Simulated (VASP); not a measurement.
# MnS (Fm-3m) in VASP: notebook

MnS is run at these levels: PBE; tasks: single point.

Everything below comes from runs of VASP 6.6.1. Logs are shortened: lines on timing, memory, paths and dates and some standing lists are left out, and cuts for length are marked.

**1. The cell of the first run**

The structure is cubic, space group Fm-3m (No. 225). Conventional cell: a = 5.318 Å, b = 5.318 Å, c = 5.318 Å, α = 90.00°, β = 90.00°, γ = 90.00°. Mn (site symmetry m-3m) has 6 S at 2.66 Å within 3.5 Å. S (site symmetry m-3m) has 6 Mn at 2.66 Å within 3.5 Å.

**2. Single point, PBE**

Contents of INCAR:

```
SYSTEM = MnS
PREC     = Accurate       ! precision mode
ENCUT    = 500            ! plane-wave cutoff, eV
EDIFF    = 1E-6           ! SCF threshold, eV
ISMEAR   = 0              ! smearing method
SIGMA    = 0.0155         ! smearing width, eV
LREAL    = .False.        ! projectors in reciprocal space
LASPH    = .True.         ! aspherical terms in the spheres
NELM     = 120            ! most SCF steps
ALGO     = Normal         ! electronic algorithm
ISIF     = 2              ! what is computed and relaxed
LWAVE    = .False.        ! write WAVECAR
LCHARG   = .False.        ! write CHGCAR
GGA      = PE             ! functional
NBANDS   = 16             ! bands
GGA_COMPAT= .False.
```

Contents of KPOINTS:

```
Automatic mesh
0
Gamma
  6 6 6
  0 0 0
```

Contents of POSCAR:

```
MnS
1.0
    0.0000000000      2.6589173000      2.6589173000
    2.6589173000      0.0000000000      2.6589173000
    2.6589173000      2.6589173000      0.0000000000
Mn S
1 1
Direct
    0.0000000000      0.0000000000      0.0000000000
    0.5000000000      0.5000000000      0.5000000000
```

Potentials or basis: VASP PAW PBE potentials, release 64 (Mn_pv, S).

Launch:

```console
cat potpaw_PBE.64/Mn_pv/POTCAR potpaw_PBE.64/S/POTCAR > POTCAR
mpirun -np 1 vasp_std > vasp.out
```

OUTCAR:

```text
SYSTEM = MnS
   PREC = Accurate
   ENCUT = 500
   EDIFF = 1E-6
   ISMEAR = 0
   LREAL = .False.
   LASPH = .True.
   NELM = 120
   ISIF = 2
   GGA = PE

 ion  position               nearest neighbor table
   1  0.000  0.000  0.000-   2 2.66   2 2.66   2 2.66   2 2.66   2 2.66   2 2.66
   2  0.500  0.500  0.500-   1 2.66   1 2.66   1 2.66   1 2.66   1 2.66   1 2.66

  LATTYP: Found a face centered cubic cell.
 ALAT       =     5.3178346000

  Lattice vectors:

 A1 = (   0.0000000000,   2.6589173000,   2.6589173000)
 A2 = (   2.6589173000,   0.0000000000,   2.6589173000)
 A3 = (   2.6589173000,   2.6589173000,   0.0000000000)

Analysis of symmetry for initial positions (statically):
=====================================================================
 Subroutine PRICEL returns:
 Original cell was already a primitive cell.

 Routine SETGRP: Setting up the symmetry group for a
 face centered cubic supercell.

 Subroutine GETGRP returns: Found 48 space group operations
 (whereof 48 operations were pure point group operations)
 out of a pool of 48 trial point group operations.

The static configuration has the point symmetry O_h .

Analysis of symmetry for dynamics (positions and initial velocities):
=====================================================================
 Subroutine PRICEL returns:
 Original cell was already a primitive cell.

 Routine SETGRP: Setting up the symmetry group for a
 face centered cubic supercell.

 Subroutine GETGRP returns: Found 48 space group operations
 (whereof 48 operations were pure point group operations)
 out of a pool of 48 trial point group operations.

The dynamic configuration has the point symmetry O_h .

 Subroutine INISYM returns: Found 48 space group operations
 (whereof 48 operations are pure point group operations),
 and found     1 'primitive' translations

----------------------------------------------------------------------------------------

                                     Primitive cell

  volume of cell :      37.5962

  direct lattice vectors                    reciprocal lattice vectors
     0.000000000  2.658917300  2.658917300    -0.188046465  0.188046465  0.188046465
     2.658917300  0.000000000  2.658917300     0.188046465 -0.188046465  0.188046465
     2.658917300  2.658917300  0.000000000     0.188046465  0.188046465 -0.188046465

  length of vectors
     3.760276907  3.760276907  3.760276907     0.325706032  0.325706032  0.325706032

  position of ions in fractional coordinates (direct lattice)
     0.000000000  0.000000000  0.000000000
     0.500000000  0.500000000  0.500000000

  ion indices of the primitive-cell ions
   primitive index   ion index
                 1           1
                 2           2

----------------------------------------------------------------------------------------

 KPOINTS: Automatic mesh

Automatic generation of k-mesh.
 Grid dimensions read from file:
 generate k-points for:    6    6    6

 Generating k-lattice:

  Cartesian coordinates                     Fractional coordinates (reciprocal lattice)
    -0.031341078  0.031341078  0.031341078     0.166666667  0.000000000  0.000000000
     0.031341078 -0.031341078  0.031341078     0.000000000  0.166666667  0.000000000
     0.031341078  0.031341078 -0.031341078     0.000000000  0.000000000  0.166666667

  Length of vectors
     0.054284339  0.054284339  0.054284339

  Shift w.r.t. Gamma in fractional coordinates (k-lattice)
     0.000000000  0.000000000  0.000000000

 Subroutine IBZKPT returns following result:
 ===========================================

 Found     16 irreducible k-points:

 Following reciprocal coordinates:
            Coordinates               Weight
  0.000000  0.000000  0.000000      1.000000
  0.166667  0.000000  0.000000      8.000000
  0.333333  0.000000  0.000000      8.000000
  0.500000  0.000000  0.000000      4.000000
  0.166667  0.166667  0.000000      6.000000
  0.333333  0.166667  0.000000     24.000000
[... 8 lines left out ...]
 -0.333333  0.333333  0.166667     24.000000
 -0.333333  0.500000  0.166667     12.000000
   k-points           NKPTS =     16   k-points in BZ     NKDIM =     16   number of bands    NBANDS=     16
   number of dos      NEDOS =    301   number of ions     NIONS =      2
   total plane-waves  NPLWV =  21952
   dimension x,y,z NGX =    28 NGY =   28 NGZ =   28
   dimension x,y,z NGXF=    56 NGYF=   56 NGZF=   56
   ions per type =               1   1
   NGX,Y,Z   is equivalent  to a cutoff of  12.38, 12.38, 12.38 a.u.
   NGXF,Y,Z  is equivalent  to a cutoff of  24.76, 24.76, 24.76 a.u.
 SYSTEM =  MnS
   PREC   = accura    normal or accurate (medium, high low for compatibility)
   ISTART =      0    job   : 0-new  1-cont  2-samecut
   ICHARG =      2    charge: 1-file 2-atom 10-const
   ISPIN  =      1    spin polarized calculation?
   LNONCOLLINEAR =      F non collinear calculations
   LSORBIT =      F    spin-orbit coupling
   LASPH  =      T    aspherical Exc in radial PAW
   ENCUT  =  500.0 eV  36.75 Ry    6.06 a.u.   6.86  6.86  6.86*2*pi/ulx,y,z
   NELM   =    120;   NELMIN=  2; NELMDL= -5     # of ELM steps
   EDIFF  = 0.1E-05   stopping-criterion for ELM
   LREAL  =      F    real-space projection
[... 7 lines left out ...]
   TEBEG  =    0.0;   TEEND  =   0.0 temperature during run
   PSTRESS=    0.0 pullay stress
   NELECT =      19.0000    total number of electrons
   NUPDOWN=      -1.0000    fix difference up-down
   EMIN   =  10.00;   EMAX   =-10.00  energy-range for DOS
   EFERMI =   0.00;   METHOD = LEGACY
   ISMEAR =     0;   SIGMA  =   0.02  broadening in eV -4-tet -1-fermi 0-gaus
   EFERMI_NEDOS =   21; number of points for ismear=-14 and -15
   IALGO  =     38    algorithm
   IMIX   =      4    mixing-type and parameters
     AMIX     =   0.40;   BMIX     =  1.00
     AMIX_MAG =   1.60;   BMIX_MAG =  1.00
  volume/ion in A,a.u.               =      18.80       126.86
  Fermi-wavevector in a.u.,A,eV,Ry     =   1.304001  2.464204 23.135594  1.700418
  Thomas-Fermi vector in A             =   2.434966
   LORBIT       =      0    0 simple, 1 ext, 2 COOP (PROOUT), +10 PAW based schemes
   GGA     = PE    functional components
   LHFCALC =     F    Hartree Fock is set to
   AEXX    =    0.0000 exact exchange contribution
   IVDW    =     0    specifies the selected vdW correction
   LEPSILON=     F    determine dielectric tensor
   LRPA    =     F    only Hartree local field effects (RPA)
 non-spin polarized calculation
 Gauss-broadening in eV      SIGMA  =   0.02
  energy-cutoff  :      500.00
  volume of cell :       37.60
 maximum number of plane-waves:       982
   NGX = 13   NGY = 13   NGZ = 13

 number of electron      19.0000008 magnetization

 Free energy of the ion-electron system (eV)
  ---------------------------------------------------
  ext. energy  EPLUGINS =         0.00000000
  ---------------------------------------------------
  free energy    TOTEN  =       -11.53947056 eV

  energy without entropy =      -11.53775383  energy(sigma->0) =      -11.53861220

 E-fermi :   5.3635     XC(G=0): -10.4269

 val. band max:        5.3570001554   @ k =  -0.3333   0.1667   0.0000
 cond. band min:       5.3799096628   @ k =  -0.3333   0.3333   0.1667
 fundamental gap:      0.0229095074
 Fermi energy:         5.3635463070

 k-point     1 :       0.0000    0.0000    0.0000
  band No.  band energies     occupation
      1     -42.4233      2.00000
      2     -42.4233      2.00000
      3     -42.4233      2.00000
      4      -8.5323      2.00000
      5       3.7805      2.00000
      6       3.7805      2.00000
[... 8 lines left out ...]
     15      14.7449      0.00000
     16      14.7449      0.00000

 k-point     2 :       0.1667    0.0000    0.0000
  band No.  band energies     occupation
      1     -42.4249      2.00000
      2     -42.4235      2.00000
      3     -42.4235      2.00000
      4      -8.3058      2.00000
      5       2.2085      2.00000
      6       2.9942      2.00000
[... 8 lines left out ...]
     15      14.2917      0.00000
     16      14.2917      0.00000

 k-point     3 :       0.3333    0.0000    0.0000
  band No.  band energies     occupation
      1     -42.4284      2.00000
      2     -42.4240      2.00000
      3     -42.4240      2.00000
      4      -7.7771      2.00000
      5       0.2725      2.00000
      6       2.2568      2.00000
[... 8 lines left out ...]
     15      12.4904      0.00000
     16      13.2409      0.00000

 k-point     4 :       0.5000    0.0000    0.0000
  band No.  band energies     occupation
      1     -42.4301      2.00000
      2     -42.4242      2.00000
      3     -42.4242      2.00000
      4      -7.4565      2.00000
      5      -0.5596      2.00000
      6       1.9940      2.00000
[... 8 lines left out ...]
     15      11.6293      0.00000
     16      14.1337      0.00000

 k-point     5 :       0.1667    0.1667    0.0000
  band No.  band energies     occupation
      1     -42.4248      2.00000
      2     -42.4239      2.00000
      3     -42.4239      2.00000
      4      -8.2390      2.00000
      5       1.8849      2.00000
      6       3.1404      2.00000
[... 8 lines left out ...]
     15      13.3268      0.00000
     16      14.5726      0.00000

 k-point     6 :       0.3333    0.1667    0.0000
  band No.  band energies     occupation
      1     -42.4274      2.00000
      2     -42.4245      2.00000
      3     -42.4245      2.00000
      4      -7.8289      2.00000
      5       0.7439      2.00000
      6       2.2641      2.00000
[... 8 lines left out ...]
     15      12.9022      0.00000
     16      14.0362      0.00000
[... 115 lines left out ...]
 k-point    13 :       0.5000    0.5000    0.0000
  band No.  band energies     occupation
      1     -42.4295      2.00000
      2     -42.4260      2.00000
      3     -42.4260      2.00000
      4      -7.3279      2.00000
      5       0.3089      2.00000
      6       2.4298      2.00000
[... 8 lines left out ...]
     15      15.5377      0.00000
     16      17.6746      0.00000

 k-point    14 :       0.5000    0.3333    0.1667
  band No.  band energies     occupation
      1     -42.4283      2.00000
      2     -42.4261      2.00000
      3     -42.4248      2.00000
      4      -7.4925      2.00000
      5       0.3745      2.00000
      6       1.7790      2.00000
[... 8 lines left out ...]
     15      12.4554      0.00000
     16      14.5828      0.00000

 k-point    15 :      -0.3333    0.3333    0.1667
  band No.  band energies     occupation
      1     -42.4285      2.00000
      2     -42.4268      2.00000
      3     -42.4252      2.00000
      4      -7.3077      2.00000
      5       0.3317      2.00000
      6       1.2570      2.00000
[... 8 lines left out ...]
     15      13.4167      0.00000
     16      13.6900      0.00000

 k-point    16 :      -0.3333    0.5000    0.1667
  band No.  band energies     occupation
      1     -42.4286      2.00000
      2     -42.4268      2.00000
      3     -42.4259      2.00000
      4      -7.2736      2.00000
      5       0.6289      2.00000
      6       1.5370      2.00000
[... 8 lines left out ...]
     15      14.0545      0.00000
     16      14.1342      0.00000

------------------------ aborting loop because EDIFF is reached ----------------------------------------

  FORCE on cell =-STRESS in cart. coord.  units (eV):
  Direction    XX          YY          ZZ          XY          YZ          ZX
  --------------------------------------------------------------------------------------
  -------------------------------------------------------------------------------------
  Total       -5.6774331     -5.6774331     -5.6774331      0.0000000      0.0000000      0.0000000
  in kB     -241.9458202   -241.9458202   -241.9458202      0.0000000      0.0000000      0.0000000
  external PRESSURE =    -241.9458202 kB  Pullay stress =       0.0000000 kB

 VOLUME and BASIS-vectors are now :
 -----------------------------------------------------------------------------
  energy-cutoff  :      500.00
  volume of cell :       37.60
      direct lattice vectors                 reciprocal lattice vectors
     0.000000000  2.658917300  2.658917300    -0.188046465  0.188046465  0.188046465
     2.658917300  0.000000000  2.658917300     0.188046465 -0.188046465  0.188046465
     2.658917300  2.658917300  0.000000000     0.188046465  0.188046465 -0.188046465

 POSITION                                       TOTAL-FORCE (eV/Angst)
 -----------------------------------------------------------------------------------
      0.00000      0.00000      0.00000        -0.000000      0.000000      0.000000
      2.65892      2.65892      2.65892         0.000000      0.000000     -0.000000
 -----------------------------------------------------------------------------------
    total drift:                               -0.000000      0.000000      0.000000

  FREE ENERGIE OF THE ION-ELECTRON SYSTEM (eV)
  ---------------------------------------------------
  free  energy   TOTEN  =       -11.5394705635 eV

  energy  without entropy=      -11.5377538319  energy(sigma->0) =      -11.53861220
```

It took 15 s on 1 thread of Intel Xeon Platinum 8259CL at 2.50GHz (Skylake/Cascade Lake), shared host; peak memory 0.15 GiB.

Results:

* Free energy: -11.5395 eV
* Pressure: -24.2 GPa
* Band gap on the k mesh: zero (an odd number of electrons rules out a gap without spin polarisation)

Caveat: the cell stands under tension; the run has no spin polarisation; semilocal functionals often make such compounds metallic where correlation or magnetic order opens a gap, which also shifts bond lengths.

**3. Single point, PBE, collinear spin, ferromagnetic start**

Contents of INCAR:

```
SYSTEM = MnS
PREC = Accurate ; ENCUT = 500
EDIFF = 1E-6 ; ISMEAR = 0
SIGMA = 0.0155 ; LREAL = .FALSE.
LASPH = .TRUE. ; NELM = 200
ALGO = Normal ; ISIF = 2
LWAVE = .FALSE. ; LCHARG = .FALSE.
ISPIN = 2 ; MAGMOM = 4.5 0
LORBIT = 11 ; LMAXMIX = 4
GGA = PE ; NBANDS = 20
GGA_COMPAT = .FALSE.
```

Contents of KPOINTS:

```
Automatic mesh
0
G
  6 6 6
  0 0 0
```

POSCAR is that of step 2.

Potentials or basis: VASP PAW PBE potentials, release 64 (Mn_pv, S).

Launch:

```console
cat potpaw_PBE.64/Mn_pv/POTCAR potpaw_PBE.64/S/POTCAR > POTCAR
mpirun -np 1 vasp_std > vasp.out
```

OUTCAR:

```text
SYSTEM = MnS
   PREC = Accurate
   ENCUT = 500
   EDIFF = 1E-6
   ISMEAR = 0
   LREAL = .FALSE.
   LASPH = .TRUE.
   NELM = 200
   ISIF = 2
   ISPIN = 2
   LORBIT = 11
   GGA = PE

 ion  position               nearest neighbor table
   1  0.000  0.000  0.000-   2 2.66   2 2.66   2 2.66   2 2.66   2 2.66   2 2.66
   2  0.500  0.500  0.500-   1 2.66   1 2.66   1 2.66   1 2.66   1 2.66   1 2.66

  LATTYP: Found a face centered cubic cell.
 ALAT       =     5.3178346000

  Lattice vectors:

 A1 = (   0.0000000000,   2.6589173000,   2.6589173000)
 A2 = (   2.6589173000,   0.0000000000,   2.6589173000)
 A3 = (   2.6589173000,   2.6589173000,   0.0000000000)

[... 936 lines left out ...]

 VOLUME and BASIS-vectors are now :
 -----------------------------------------------------------------------------
  energy-cutoff  :      500.00
  volume of cell :       37.60
      direct lattice vectors                 reciprocal lattice vectors
     0.000000000  2.658917300  2.658917300    -0.188046465  0.188046465  0.188046465
     2.658917300  0.000000000  2.658917300     0.188046465 -0.188046465  0.188046465
     2.658917300  2.658917300  0.000000000     0.188046465  0.188046465 -0.188046465

 POSITION                                       TOTAL-FORCE (eV/Angst)
 -----------------------------------------------------------------------------------
      0.00000      0.00000      0.00000        -0.000000     -0.000000     -0.000000
      2.65892      2.65892      2.65892         0.000000      0.000000      0.000000
 -----------------------------------------------------------------------------------
    total drift:                               -0.000000      0.000000      0.000000

  FREE ENERGIE OF THE ION-ELECTRON SYSTEM (eV)
  ---------------------------------------------------
  free  energy   TOTEN  =       -14.0022078716 eV

  energy  without entropy=      -14.0020167915  energy(sigma->0) =      -14.00211233

 total charge

# of ion       s       p       d       tot
------------------------------------------
    1        0.204   6.143   4.912  11.259
    2        1.328   2.377   0.000   3.706
--------------------------------------------------
tot          1.533   8.520   4.912  14.965

 magnetization (x)

# of ion       s       p       d       tot
------------------------------------------
    1        0.049   0.035   4.194   4.278
    2        0.024   0.065   0.000   0.089
--------------------------------------------------
tot          0.073   0.100   4.194   4.368
```

stdout:

```text
POSCAR found type information on POSCAR MnS
 POSCAR found :  2 types and       2 ions
 scaLAPACK will be used
 LDA part: xc-table for (Slater+PW92), standard interpolation
 POSCAR, INCAR and KPOINTS ok, starting setup
 FFT: planning ... GRIDC
 FFT: planning ... GRID_SOFT
 FFT: planning ... GRID
 WAVECAR not read
 entering main loop
```

It took 29 s on 1 thread of Intel Xeon Platinum 8259CL at 2.50GHz (Skylake/Cascade Lake), shared host; peak memory 0.17 GiB.

What came out:

| Property | Result |
| --- | --- |
| Free energy | -14.0022 eV |
| Pressure | -7.2 GPa |
| Net moment | 4.71 μB per cell |
| Site moments | Mn +4.28; S +0.09 μB |
| Valence electrons inside the program's atomic spheres | Mn 11.26; S 3.71 |

Caveat: the cell stands under tension; a cell with one magnetic atom can't hold antiferromagnetic order, which such compounds often take; semilocal functionals often make such compounds metallic where correlation or magnetic order opens a gap, which also shifts bond lengths.
